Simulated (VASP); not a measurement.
# KBr (Pm-3m) in VASP: G0W0 quasiparticle levels with PBE

Aim: the G0W0 quasiparticle levels of KBr with PBE.

Everything below comes from runs of VASP 6.6.1. Logs are shortened: lines on timing, memory, paths and dates and some standing lists are left out, and cuts for length are marked.

### Step 1. The cell of the first run

It takes space group Pm-3m (No. 221, cubic). Conventional cell: a = 3.976 Å, b = 3.976 Å, c = 3.976 Å, α = 90.00°, β = 90.00°, γ = 90.00°. K (site symmetry m-3m) has 8 Br at 3.44 Å and 6 K at 3.98 Å within 4.5 Å. Br (site symmetry m-3m) has 8 K at 3.44 Å and 6 Br at 3.98 Å within 4.5 Å.

### Step 2. G0W0 quasiparticle levels, PBE

File POSCAR:

```
KBr
1.0
    3.9762553130      0.0000000000      0.0000000000
    0.0000000000      3.9762553130      0.0000000000
    0.0000000000      0.0000000000      3.9762553130
K Br
1 1
Direct
    0.0000000000      0.0000000000      0.0000000000
    0.5000000000      0.5000000000      0.5000000000
```

File INCAR.step1:

```
  PREC = Accurate
  ENCUT = 500
  EDIFF = 1E-8
  ISMEAR = 0
  SIGMA = 0.01
  LREAL = F
  LASPH = T
  NELM = 80
  ALGO = Normal
  LWAVE = T
  LCHARG = F
  GGA = PE
```

File INCAR.step2:

```
  PREC = Accurate
  ENCUT = 500
  EDIFF = 1E-8
  ISMEAR = 0
  SIGMA = 0.01
  LREAL = F
  LASPH = T
  NELM = 1
  ALGO = Exact
  LWAVE = T
  LCHARG = F
  GGA = PE
  NBANDS = 91
  LOPTICS = T
  ISTART = 1
```

File INCAR.step3:

```
  PREC = Accurate
  ENCUT = 500
  EDIFF = 1E-8
  ISMEAR = 0
  SIGMA = 0.01
  LREAL = F
  LASPH = T
  ALGO = EVGW0
  LWAVE = F
  LCHARG = F
  GGA = PE
  NELMGW = 1
  NBANDS = 91
  ENCUTGW = 150.0
  NOMEGA = 48
  PRECFOCK = Fast
  ISTART = 1
  NBANDSGW = 16
```

File KPOINTS:

```
Automatic mesh
0
Gamma
  4 4 4
```

Potentials or basis: VASP PAW PBE potentials, release 64 (K_sv_GW, Br_GW).

Launch:

```
$ cat potpaw_PBE.64/K_sv_GW/POTCAR potpaw_PBE.64/Br_GW/POTCAR > POTCAR
$ cp INCAR.step1 INCAR
$ mpirun -np 1 vasp_std > vasp.out
$ cp INCAR.step2 INCAR
$ mpirun -np 1 vasp_std > vasp.out
$ cp INCAR.step3 INCAR
$ mpirun -np 1 vasp_std > vasp.out
```

OUTCAR:

```text
PREC = Accurate
   ENCUT = 500
   EDIFF = 1E-8
   ISMEAR = 0
   LREAL = F
   LASPH = T
   GGA = PE
   NELMGW = 1
   ENCUTGW = 150.0
   PRECFOCK = Fast
   ISTART = 1

 ion  position               nearest neighbor table
   1  0.000  0.000  0.000-
   2  0.500  0.500  0.500-

  LATTYP: Found a simple cubic cell.
 ALAT       =     3.9762553130

  Lattice vectors:

 A1 = (   3.9762553130,   0.0000000000,   0.0000000000)
 A2 = (   0.0000000000,   3.9762553130,   0.0000000000)
 A3 = (   0.0000000000,   0.0000000000,   3.9762553130)

Analysis of symmetry for initial positions (statically):
=====================================================================
 Subroutine PRICEL returns:
 Original cell was already a primitive cell.

 Routine SETGRP: Setting up the symmetry group for a
 simple cubic supercell.

 Subroutine GETGRP returns: Found 48 space group operations
 (whereof 48 operations were pure point group operations)
 out of a pool of 48 trial point group operations.

The static configuration has the point symmetry O_h .

Analysis of symmetry for dynamics (positions and initial velocities):
=====================================================================
 Subroutine PRICEL returns:
 Original cell was already a primitive cell.

 Routine SETGRP: Setting up the symmetry group for a
 simple cubic supercell.

 Subroutine GETGRP returns: Found 48 space group operations
 (whereof 48 operations were pure point group operations)
 out of a pool of 48 trial point group operations.

The dynamic configuration has the point symmetry O_h .

 Subroutine INISYM returns: Found 48 space group operations
 (whereof 48 operations are pure point group operations),
 and found     1 'primitive' translations

----------------------------------------------------------------------------------------

                                     Primitive cell

  volume of cell :      62.8670

  direct lattice vectors                    reciprocal lattice vectors
     3.976255313  0.000000000  0.000000000     0.251492905  0.000000000  0.000000000
     0.000000000  3.976255313  0.000000000     0.000000000  0.251492905  0.000000000
     0.000000000  0.000000000  3.976255313     0.000000000  0.000000000  0.251492905

  length of vectors
     3.976255313  3.976255313  3.976255313     0.251492905  0.251492905  0.251492905

  position of ions in fractional coordinates (direct lattice)
     0.000000000  0.000000000  0.000000000
     0.500000000  0.500000000  0.500000000

  ion indices of the primitive-cell ions
   primitive index   ion index
                 1           1
                 2           2

----------------------------------------------------------------------------------------

 KPOINTS: Automatic mesh

Automatic generation of k-mesh.
 Grid dimensions read from file:
 generate k-points for:    4    4    4

 Generating k-lattice:

  Cartesian coordinates                     Fractional coordinates (reciprocal lattice)
     0.062873226  0.000000000  0.000000000     0.250000000  0.000000000  0.000000000
     0.000000000  0.062873226  0.000000000     0.000000000  0.250000000  0.000000000
     0.000000000  0.000000000  0.062873226     0.000000000  0.000000000  0.250000000

  Length of vectors
     0.062873226  0.062873226  0.062873226

  Shift w.r.t. Gamma in fractional coordinates (k-lattice)
     0.000000000  0.000000000  0.000000000

 Subroutine IBZKPT returns following result:
 ===========================================

 Found     10 irreducible k-points:

 Following reciprocal coordinates:
            Coordinates               Weight
  0.000000  0.000000  0.000000      1.000000
  0.250000  0.000000  0.000000      6.000000
  0.500000  0.000000  0.000000      3.000000
  0.250000  0.250000  0.000000     12.000000
  0.500000  0.250000  0.000000     12.000000
  0.500000  0.500000  0.000000      3.000000
  0.250000  0.250000  0.250000      8.000000
  0.500000  0.250000  0.250000     12.000000
  0.500000  0.500000  0.250000      6.000000
  0.500000  0.500000  0.500000      1.000000
   k-points           NKPTS =     10   k-points in BZ     NKDIM =     64   number of bands    NBANDS=     91
   number of dos      NEDOS =    301   number of ions     NIONS =      2
   total plane-waves  NPLWV =  27000
   dimension x,y,z NGX =    30 NGY =   30 NGZ =   30
   dimension x,y,z NGXF=    60 NGYF=   60 NGZF=   60
   ions per type =               1   1
   NGX,Y,Z   is equivalent  to a cutoff of  12.54, 12.54, 12.54 a.u.
   NGXF,Y,Z  is equivalent  to a cutoff of  25.09, 25.09, 25.09 a.u.
 SYSTEM =  unknown system
   PREC   = accura    normal or accurate (medium, high low for compatibility)
   ISTART =      1    job   : 0-new  1-cont  2-samecut
   ICHARG =      0    charge: 1-file 2-atom 10-const
   ISPIN  =      1    spin polarized calculation?
   LNONCOLLINEAR =      F non collinear calculations
   LSORBIT =      F    spin-orbit coupling
   LASPH  =      T    aspherical Exc in radial PAW
   ENCUT  =  500.0 eV  36.75 Ry    6.06 a.u.   7.25  7.25  7.25*2*pi/ulx,y,z
   NELM   =     60;   NELMIN=  2; NELMDL=  0     # of ELM steps
   EDIFF  = 0.1E-07   stopping-criterion for ELM
   LREAL  =      F    real-space projection
   EDIFFG = 0.1E-06   stopping-criterion for IOM
   NSW    =      0    number of steps for IOM
   IBRION =     -1    ionic relax: 0-MD 1-quasi-New 2-CG
   NFREE  =      0    steps in history (QN), initial steepest desc. (CG)
   ISIF   =      0    stress and relaxation
   ISYM   =      3    0-nonsym 1-usesym 2-fastsym
   POTIM  = 0.5000    time-step for ionic-motion
   TEBEG  =    0.0;   TEEND  =   0.0 temperature during run
   PSTRESS=    0.0 pullay stress
   NELECT =      16.0000    total number of electrons
   NUPDOWN=      -1.0000    fix difference up-down
   EMIN   =  10.00;   EMAX   =-10.00  energy-range for DOS
   EFERMI =   0.00;   METHOD = LEGACY
   ISMEAR =     0;   SIGMA  =   0.01  broadening in eV -4-tet -1-fermi 0-gaus
   EFERMI_NEDOS =   21; number of points for ismear=-14 and -15
   IALGO  =     38    algorithm
   IMIX   =      4    mixing-type and parameters
     AMIX     =   0.40;   BMIX     =  1.00
     AMIX_MAG =   1.60;   BMIX_MAG =  1.00
  volume/ion in A,a.u.               =      31.43       212.12
  Fermi-wavevector in a.u.,A,eV,Ry     =   1.037466  1.960527 14.644438  1.076336
  Thomas-Fermi vector in A             =   2.171905
   LORBIT       =      0    0 simple, 1 ext, 2 COOP (PROOUT), +10 PAW based schemes
   GGA     = PE    functional components
   LHFCALC =     T    Hartree Fock is set to
   PRECFOCK=fast      Normal, Fast or Accurate (Low or Medium for compatibility)
   ENCUT4O =  -1.0   cutoff for four orbital integrals eV
   NKREDX  =     1    reduce k-point grid by
   NKREDY  =     1    reduce k-point grid by
   NKREDZ  =     1    reduce k-point grid by
   AEXX    =    1.0000 exact exchange contribution
   HFSCREEN=    0.0000 screening length (either q_TF or 0.3 A-1)
   HFSCREENC=   0.0000 screening length for correlation (either q_TF or 0.3 A-1)
   ENCUTFOCK=  -1.0 apply spherical cutoff to Coloumb kernel
   IVDW    =     0    specifies the selected vdW correction
   LEPSILON=     F    determine dielectric tensor
   LRPA    =     F    only Hartree local field effects (RPA)
   LRPAFORCE           =     F    calculate RPA forces
   ENCUTGW             = 150.0    cutoff for response function in eV
   ENCUTGWSOFT         = 120.0    soft cutoff for Coulomb kernel in GW response function in eV
   ENCUTLF             =  -1.0    cutoff for local field effects
   NELMGW              =     1    number of iterations in solving QP/BSE equation
   NELMHF              =     1    number of iterations in the inner HF iteration
   NKREDLFX            =     1    NKREDLFY  =   1   NKREDLFZ  =   1
 non-spin polarized calculation
 Gauss-broadening in eV      SIGMA  =   0.01
  energy-cutoff  :      500.00
  volume of cell :       62.87
 maximum number of plane-waves:      1628
 NGX is ok and might be reduce to    30
  NGX = 16; NGY = 16; NGZ = 16
   NGX = 15   NGY = 15   NGZ = 15
 maximum number of plane-waves:       280

 QP shifts <psi_nk| G(iteration)W_0 |psi_nk>: iteration 1
 for sc-GW calculations column KS-energies equals QP-energies in previous step
 and V_xc(KS)=  KS-energies - (<T + V_ion + V_H > + <T+V_H+V_ion>^1  + <V_x>^1)

 k-point   1 :       0.0000    0.0000    0.0000
  band No.  KS-energies  QP-energies   sigma(KS)   V_xc(KS)     V^pw_x(r,r')   Z            occupation Imag(sigma)

      1     -27.7973     -29.3789     -21.0727     -18.5036     -30.7210       0.6156       2.0000       0.7786
      2     -12.0782     -13.3222     -15.5927     -13.8430     -22.1132       0.7110       2.0000       1.3981
      3     -11.2178     -13.9757     -21.3318     -17.8607     -24.7016       0.7945       2.0000       0.1520
      4     -11.2178     -13.9757     -21.3318     -17.8607     -24.7016       0.7945       2.0000       0.1520
      5     -11.2178     -13.9757     -21.3318     -17.8607     -24.7016       0.7945       2.0000       0.1520
      6       0.5244      -0.9983     -14.6139     -12.6930     -16.5139       0.7927       2.0000       0.1041
[... 8 lines left out ...]
     15      13.1897      15.3448      -8.5168     -11.2050      -4.8662       0.8017       0.0000      -0.1835
     16      13.1897      15.3448      -8.5168     -11.2050      -4.8662       0.8017       0.0000      -0.1835

 k-point   2 :       0.2500    0.0000    0.0000
  band No.  KS-energies  QP-energies   sigma(KS)   V_xc(KS)     V^pw_x(r,r')   Z            occupation Imag(sigma)

      1     -27.7911     -29.3738     -21.0801     -18.5134     -30.7291       0.6167       2.0000       0.7763
      2     -12.1701     -13.6337     -16.3226     -14.2738     -22.4057       0.7144       2.0000       1.2166
      3     -11.2061     -13.9655     -21.3530     -17.8850     -24.7202       0.7957       2.0000       0.1489
      4     -11.2061     -13.9655     -21.3530     -17.8850     -24.7202       0.7957       2.0000       0.1489
      5     -11.1134     -13.5925     -20.5571     -17.4025     -24.3454       0.7859       2.0000       0.3115
      6      -0.5324      -2.1794     -13.5705     -11.4754     -15.5275       0.7861       2.0000       0.1224
[... 8 lines left out ...]
     15      11.4330      12.8709      -7.2464      -9.0024      -3.7652       0.8189       0.0000      -0.1536
     16      13.1951      14.4958      -7.6760      -9.2893      -3.8867       0.8062       0.0000      -0.2232

 k-point   3 :       0.5000    0.0000    0.0000
  band No.  KS-energies  QP-energies   sigma(KS)   V_xc(KS)     V^pw_x(r,r')   Z            occupation Imag(sigma)

      1     -27.7848     -29.3716     -21.0876     -18.5232     -30.7374       0.6188       2.0000       0.7740
      2     -12.2563     -13.8783     -16.7870     -14.5338     -22.5754       0.7199       2.0000       1.0932
      3     -11.1945     -13.9568     -21.3742     -17.9095     -24.7388       0.7973       2.0000       0.1457
      4     -11.1945     -13.9568     -21.3742     -17.9095     -24.7388       0.7973       2.0000       0.1457
      5     -11.0088     -13.2906     -20.0621     -17.1325     -24.1263       0.7789       2.0000       0.4126
      6      -1.2936      -3.0530     -13.1492     -10.8966     -15.2708       0.7810       2.0000       0.1458
[... 8 lines left out ...]
     15      11.0406      13.8746      -9.3608     -12.8763      -5.7692       0.8061       0.0000      -0.1530
     16      11.7680      12.8358      -7.1307      -8.4379      -3.6382       0.8168       0.0000      -0.1546

 k-point   4 :       0.2500    0.2500    0.0000
  band No.  KS-energies  QP-energies   sigma(KS)   V_xc(KS)     V^pw_x(r,r')   Z            occupation Imag(sigma)

      1     -27.7850     -29.3717     -21.0881     -18.5226     -30.7368       0.6185       2.0000       0.7753
      2     -12.1161     -13.6009     -16.4517     -14.3796     -22.4648       0.7166       2.0000       1.1795
      3     -11.3015     -14.0584     -21.1877     -17.7026     -24.5642       0.7911       2.0000       0.1587
      4     -11.1959     -13.9574     -21.3714     -17.9054     -24.7371       0.7967       2.0000       0.1472
      5     -11.0870     -13.5324     -20.5000     -17.3872     -24.3367       0.7856       2.0000       0.3262
      6      -0.4916      -2.1364     -13.6056     -11.5155     -15.5642       0.7869       2.0000       0.1220
[... 8 lines left out ...]
     15      11.4431      12.6348      -7.1191      -8.5804      -3.5476       0.8155       0.0000      -0.1620
     16      12.6135      14.8292      -8.5772     -11.3132      -4.9576       0.8098       0.0000      -0.1708
[... 64 lines left out ...]
      1     -27.7731     -29.3694     -21.1049     -18.5403     -30.7516       0.6224       2.0000       0.7745
      2     -11.9379     -13.4300     -16.6578     -14.5847     -22.5627       0.7197       2.0000       1.1194
      3     -11.2827     -14.0464     -21.2188     -17.7373     -24.5931       0.7938       2.0000       0.1560
      4     -11.2700     -14.0298     -21.2500     -17.7751     -24.6162       0.7942       2.0000       0.1469
      5     -11.2227     -13.6362     -20.2326     -17.1331     -24.1488       0.7787       2.0000       0.3578
      6      -0.8599      -2.5724     -13.6649     -11.4815     -15.7624       0.7843       2.0000       0.1340
[... 8 lines left out ...]
     15      11.9893      14.9013      -9.4058     -13.0007      -5.7321       0.8100       0.0000      -0.1809
     16      12.3994      14.7048      -8.7614     -11.6066      -5.1396       0.8103       0.0000      -0.1763

 k-point   9 :       0.5000    0.5000    0.2500
  band No.  KS-energies  QP-energies   sigma(KS)   V_xc(KS)     V^pw_x(r,r')   Z            occupation Imag(sigma)

      1     -27.7674     -29.3674     -21.1136     -18.5488     -30.7588       0.6238       2.0000       0.7747
      2     -11.7304     -12.9030     -15.8429     -14.1762     -22.2693       0.7035       2.0000       1.3011
      3     -11.3648     -14.1260     -21.0878     -17.5957     -24.4648       0.7907       2.0000       0.1577
      4     -11.3648     -14.1260     -21.0878     -17.5957     -24.4648       0.7907       2.0000       0.1577
      5     -11.2617     -14.0237     -21.2638     -17.7902     -24.6297       0.7951       2.0000       0.1468
      6      -0.7136      -2.4068     -13.8159     -11.6583     -15.9089       0.7847       2.0000       0.1309
[... 8 lines left out ...]
     15      11.9373      15.2252      -9.8613     -13.9032      -6.2399       0.8134       0.0000      -0.1775
     16      11.9955      14.7916      -9.2359     -12.6852      -5.5769       0.8106       0.0000      -0.1778

 k-point  10 :       0.5000    0.5000    0.5000
  band No.  KS-energies  QP-energies   sigma(KS)   V_xc(KS)     V^pw_x(r,r')   Z            occupation Imag(sigma)

      1     -27.7618     -29.3631     -21.1224     -18.5569     -30.7657       0.6242       2.0000       0.7748
      2     -11.6576     -12.8137     -15.9002     -14.2497     -22.3053       0.7004       2.0000       1.2800
      3     -11.3446     -14.0998     -21.1292     -17.6449     -24.4982       0.7908       2.0000       0.1489
      4     -11.3446     -14.0998     -21.1292     -17.6449     -24.4982       0.7908       2.0000       0.1489
      5     -11.3446     -14.0998     -21.1292     -17.6449     -24.4982       0.7908       2.0000       0.1489
      6      -0.7472      -2.4340     -13.6663     -11.5135     -15.7510       0.7835       2.0000       0.1321
[... 8 lines left out ...]
     15      11.9881      15.3029      -9.9163     -13.9987      -6.2900       0.8120       0.0000      -0.1795
     16      11.9881      15.3029      -9.9163     -13.9987      -6.2900       0.8120       0.0000      -0.1795
```

Wall time 6.4 min (1 thread of Intel Xeon 8259CL, shared host); peak memory 0.84 GiB.

Results:

```yaml
Band_gap_on_the_k_mesh_mean-field_level: 4.01 eV, indirect (least direct gap 4.29 eV)
Quasiparticle_gap: 6.24 eV
Least_direct_quasiparticle_gap: 6.56 eV
```

Caveat: bands, screening cutoff and mesh are small and nothing is extrapolated, so the quasiparticle values aren't converged. A k mesh can miss the band edges.
